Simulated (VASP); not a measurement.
# Bi2Se3 (R-3m) in VASP: notebook, part 2 of 2

VASP 6.6.1. Earlier steps stand in the parts before.

**3. Single point, r2SCAN+D3(BJ)**

This run uses another cell than the first one, of 26.68 Å³/atom.

POSCAR

```
Bi2Se3
1.0
    2.0292126242      1.1715664548      9.3504759364
   -2.0292126242      1.1715664548      9.3504759364
    0.0000000000     -2.3431329097      9.3504759364
Bi Se
2 3
Direct
    0.5992000000      0.5992000000      0.5992000000
    0.4008000000      0.4008000000      0.4008000000
    0.7883000000      0.7883000000      0.7883000000
    0.2117000000      0.2117000000      0.2117000000
    0.0000000000      0.0000000000      0.0000000000
```

INCAR.step1

```
ALGO     = Normal         # electronic algorithm
EDIFF    = 1E-4           # SCF threshold, eV
ENCUT    = 520            # plane-wave cutoff, eV
GGA      = PE             # functional
ISMEAR   = -1             # smearing method
LASPH    = True           # aspherical terms in the spheres
LCHARG   = False          # write CHGCAR
LREAL    = False          # projectors in reciprocal space
LWAVE    = True           # write WAVECAR
NBANDS   = 32             # bands
NELM     = 100            # most SCF steps
PREC     = Accurate       # precision mode
SIGMA    = 0.05           # smearing width, eV
```

INCAR.step2

```
ALGO     = Normal         # electronic algorithm
EDIFF    = 1E-7           # SCF threshold, eV
ENCUT    = 520            # plane-wave cutoff, eV
ISIF     = 2              # what is computed and relaxed
ISMEAR   = -1             # smearing method
ISTART   = 1            
IVDW     = 12             # dispersion correction
LASPH    = True           # aspherical terms in the spheres
LCHARG   = False          # write CHGCAR
LMIXTAU  = True         
LREAL    = False          # projectors in reciprocal space
LWAVE    = False          # write WAVECAR
METAGGA  = R2SCAN         # meta-GGA
NBANDS   = 32             # bands
NELM     = 100            # most SCF steps
PREC     = Accurate       # precision mode
SIGMA    = 0.05           # smearing width, eV
VDW_A1   = 0.49484001   
VDW_A2   = 5.73083694   
VDW_S6   = 1.0          
VDW_S8   = 0.78981345
```

KPOINTS

```
k-points
0
Gamma
  8 8 8
```

Potentials or basis: VASP PAW PBE potentials, release 64 (Bi_d, Se).

Launch:

```bash
cat potpaw_PBE.64/Bi_d/POTCAR potpaw_PBE.64/Se/POTCAR > POTCAR
cp INCAR.step1 INCAR
mpirun -np 1 vasp_std > vasp.out
cp INCAR.step2 INCAR
mpirun -np 1 vasp_std > vasp.out
```

OUTCAR:

```text
EDIFF = 1E-7
   ENCUT = 520
   ISIF = 2
   ISMEAR = -1
   ISTART = 1
   IVDW = 12
   LASPH = True
   LREAL = False
   METAGGA = R2SCAN
   NELM = 100
   PREC = Accurate
 IVDW          = 12

 ion  position               nearest neighbor table
   1  0.599  0.599  0.599-   4 2.79   4 2.79   4 2.79   5 3.01   5 3.01   5 3.01
   2  0.401  0.401  0.401-   3 2.79   3 2.79   3 2.79   5 3.01   5 3.01   5 3.01
   3  0.788  0.788  0.788-   2 2.79   2 2.79   2 2.79
   4  0.212  0.212  0.212-   1 2.79   1 2.79   1 2.79
   5  0.000  0.000  0.000-   1 3.01   1 3.01   2 3.01   2 3.01   1 3.01   2 3.01

  LATTYP: Found a trigonal (rhomboedric) cell.
 ALAT       =     9.6395887915
 COS(alpha) =     0.9113725833

  Lattice vectors:

 A1 = (   2.0292126242,   1.1715664548,   9.3504759364)
 A2 = (  -2.0292126242,   1.1715664548,   9.3504759364)
 A3 = (   0.0000000000,  -2.3431329097,   9.3504759364)

Analysis of symmetry for initial positions (statically):
=====================================================================
 Subroutine PRICEL returns:
 Original cell was already a primitive cell.

 Routine SETGRP: Setting up the symmetry group for a
 trigonal (rhombohedral) supercell.

 Subroutine GETGRP returns: Found 12 space group operations
 (whereof 12 operations were pure point group operations)
 out of a pool of 12 trial point group operations.

The static configuration has the point symmetry D_3d.

Analysis of symmetry for dynamics (positions and initial velocities):
=====================================================================
 Subroutine PRICEL returns:
 Original cell was already a primitive cell.

 Routine SETGRP: Setting up the symmetry group for a
 trigonal (rhombohedral) supercell.

 Subroutine GETGRP returns: Found 12 space group operations
 (whereof 12 operations were pure point group operations)
 out of a pool of 12 trial point group operations.

The dynamic configuration has the point symmetry D_3d.

 Subroutine INISYM returns: Found 12 space group operations
 (whereof 12 operations are pure point group operations),
 and found     1 'primitive' translations

----------------------------------------------------------------------------------------

                                     Primitive cell

  volume of cell :     133.3765

  direct lattice vectors                    reciprocal lattice vectors
     2.029212624  1.171566455  9.350475936     0.246400990  0.142259678  0.035648809
    -2.029212624  1.171566455  9.350475936    -0.246400990  0.142259678  0.035648809
     0.000000000 -2.343132910  9.350475936     0.000000000 -0.284519356  0.035648809

  length of vectors
     9.639588792  9.639588792  9.639588792     0.286743965  0.286743965  0.286743965

  position of ions in fractional coordinates (direct lattice)
     0.599200000  0.599200000  0.599200000
     0.400800000  0.400800000  0.400800000
     0.788300000  0.788300000  0.788300000
     0.211700000  0.211700000  0.211700000
     0.000000000  0.000000000  0.000000000

  ion indices of the primitive-cell ions
   primitive index   ion index
                 1           1
                 2           2
                 3           3
                 4           4
[... 25 lines left out ...]

 Found     65 irreducible k-points:

 Following reciprocal coordinates:
            Coordinates               Weight
  0.000000  0.000000  0.000000      1.000000
  0.125000  0.000000  0.000000      6.000000
  0.250000  0.000000  0.000000      6.000000
  0.375000 -0.000000 -0.000000      6.000000
  0.500000  0.000000  0.000000      3.000000
  0.125000  0.125000  0.000000      6.000000
[... 16 lines left out ...]
  0.250000  0.125000  0.125000      6.000000
  0.375000  0.125000  0.125000      6.000000
 [... further k-points ...]
   k-points           NKPTS =     65   k-points in BZ     NKDIM =     65   number of bands    NBANDS=     32
   number of dos      NEDOS =    301   number of ions     NIONS =      5
   total plane-waves  NPLWV = 373248
   dimension x,y,z NGX =    72 NGY =   72 NGZ =   72
   dimension x,y,z NGXF=   144 NGYF=  144 NGZF=  144
   ions per type =               2   3
   NGX,Y,Z   is equivalent  to a cutoff of  12.42, 12.42, 12.42 a.u.
   NGXF,Y,Z  is equivalent  to a cutoff of  24.83, 24.83, 24.83 a.u.
 SYSTEM =  unknown system
   PREC   = accura    normal or accurate (medium, high low for compatibility)
   ISTART =      1    job   : 0-new  1-cont  2-samecut
   ICHARG =      0    charge: 1-file 2-atom 10-const
   ISPIN  =      1    spin polarized calculation?
   LNONCOLLINEAR =      F non collinear calculations
   LSORBIT =      F    spin-orbit coupling
   LASPH  =      T    aspherical Exc in radial PAW
   ENCUT  =  520.0 eV  38.22 Ry    6.18 a.u.  17.92 17.92 17.92*2*pi/ulx,y,z
   NELM   =    100;   NELMIN=  2; NELMDL=  0     # of ELM steps
   EDIFF  = 0.1E-06   stopping-criterion for ELM
   LREAL  =      F    real-space projection
   EDIFFG = 0.1E-05   stopping-criterion for IOM
   NSW    =      0    number of steps for IOM
   IBRION =     -1    ionic relax: 0-MD 1-quasi-New 2-CG
   NFREE  =      0    steps in history (QN), initial steepest desc. (CG)
   ISIF   =      2    stress and relaxation
   ISYM   =      2    0-nonsym 1-usesym 2-fastsym
   POTIM  = 0.5000    time-step for ionic-motion
   TEBEG  =    0.0;   TEEND  =   0.0 temperature during run
   PSTRESS=    0.0 pullay stress
   NELECT =      48.0000    total number of electrons
   NUPDOWN=      -1.0000    fix difference up-down
   EMIN   =  10.00;   EMAX   =-10.00  energy-range for DOS
   EFERMI =   0.00;   METHOD = LEGACY
   ISMEAR =    -1;   SIGMA  =   0.05  broadening in eV -4-tet -1-fermi 0-gaus
   EFERMI_NEDOS =   21; number of points for ismear=-14 and -15
   IALGO  =     38    algorithm
   IMIX   =      4    mixing-type and parameters
     AMIX     =   0.40;   BMIX     =  1.00
     AMIX_MAG =   1.60;   BMIX_MAG =  1.00
  volume/ion in A,a.u.               =      26.68       180.01
  Fermi-wavevector in a.u.,A,eV,Ry     =   1.164471  2.200532 18.449408  1.355993
  Thomas-Fermi vector in A             =   2.301009
   LORBIT       =      0    0 simple, 1 ext, 2 COOP (PROOUT), +10 PAW based schemes
   METAGGA = R2SCAN    functional components
   LHFCALC =     F    Hartree Fock is set to
   AEXX    =    0.0000 exact exchange contribution
   IVDW    =    12    specifies the selected vdW correction
   LEPSILON=     F    determine dielectric tensor
   LRPA    =     F    only Hartree local field effects (RPA)
 non-spin polarized calculation
  energy-cutoff  :      520.00
  volume of cell :      133.38
 maximum number of plane-waves:      3617
   NGX = 35   NGY = 35   NGZ = 35

 number of electron      47.9999996 magnetization

 Free energy of the ion-electron system (eV)
  ---------------------------------------------------
  ext. energy  EPLUGINS =         0.00000000
  ---------------------------------------------------
  free energy    TOTEN  =      -161.82140923 eV

  energy without entropy =     -161.82136347  energy(sigma->0) =     -161.82138635

 E-fermi :   5.8328     XC(G=0): -10.3459

 val. band max:        5.6174467835   @ k =   0.0000   0.0000   0.0000
 cond. band min:       6.0519865700   @ k =   0.0000   0.0000   0.0000
 fundamental gap:      0.4345397865
 Fermi energy:         5.8327796299

 k-point     1 :       0.0000    0.0000    0.0000
  band No.  band energies     occupation
      1     -18.4025      2.00000
      2     -18.4025      2.00000
      3     -18.3993      2.00000
      4     -18.3993      2.00000
      5     -18.3815      2.00000
      6     -18.3781      2.00000
[... 829 lines left out ...]
     31      10.4769      0.00000
     32      12.2625      0.00000

 [... further k-points ...]

------------------------ aborting loop because EDIFF is reached ----------------------------------------

 Edisp (eV)   -1.00161

 E8    (eV) :    -0.3552

  FORCE on cell =-STRESS in cart. coord.  units (eV):
  Direction    XX          YY          ZZ          XY          YZ          ZX
  --------------------------------------------------------------------------------------
  -------------------------------------------------------------------------------------
  Total       4.21220     4.21220     4.30970     0.00000    -0.00000     0.00000
  in kB      50.59883    50.59883    51.77002     0.00000    -0.00000     0.00000
  external pressure =       50.99 kB  Pullay stress =        0.00 kB

 VOLUME and BASIS-vectors are now :
 -----------------------------------------------------------------------------
  energy-cutoff  :      520.00
  volume of cell :      133.38
      direct lattice vectors                 reciprocal lattice vectors
     2.029212624  1.171566455  9.350475936     0.246400990  0.142259678  0.035648809
    -2.029212624  1.171566455  9.350475936    -0.246400990  0.142259678  0.035648809
     0.000000000 -2.343132910  9.350475936     0.000000000 -0.284519356  0.035648809

 POSITION                                       TOTAL-FORCE (eV/Angst)
 -----------------------------------------------------------------------------------
      0.00000     -0.00000     16.80842        -0.000000     -0.000000      0.241158
      0.00000     -0.00000     11.24301        -0.000000      0.000000     -0.241158
      0.00000     -0.00000     22.11294        -0.000000     -0.000000      0.453629
      0.00000     -0.00000      5.93849        -0.000000      0.000000     -0.453629
      0.00000      0.00000      0.00000         0.000000     -0.000000      0.000000
 -----------------------------------------------------------------------------------
    total drift:                                0.000000      0.000000      0.000000

  FREE ENERGIE OF THE ION-ELECTRON SYSTEM (eV)
  ---------------------------------------------------
  free  energy   TOTEN  =      -162.8230186148 eV

  energy  without entropy=     -162.8229728500  energy(sigma->0) =     -162.82299573
```

It took 53 min on 1 thread of Intel Xeon 6975P-C (Granite Rapids), shared host; peak memory 0.95 GiB.

Results:

```
Free energy                : -162.8230 eV
Pressure                   : 5.1 GPa
Largest force              : 0.454 eV/Å
Band gap on the k mesh     : 0.43 eV
Dispersion energy per atom : -0.200 eV
```

Forces on the atoms (eV/Å):
```
Bi   0.000  0.000  0.241
Bi   0.000  0.000 -0.241
Se   0.000  0.000  0.454
Se   0.000  0.000 -0.454
Se   0.000  0.000  0.000
```

Caveat: the cell stands under pressure; the PAW data sets were made with another functional, which shifts forces and pressure a little; spin-orbit coupling is left out, which moves the levels of the heavy elements. r2SCAN opens gaps a little over a GGA but as a rule still falls short of measured ones.
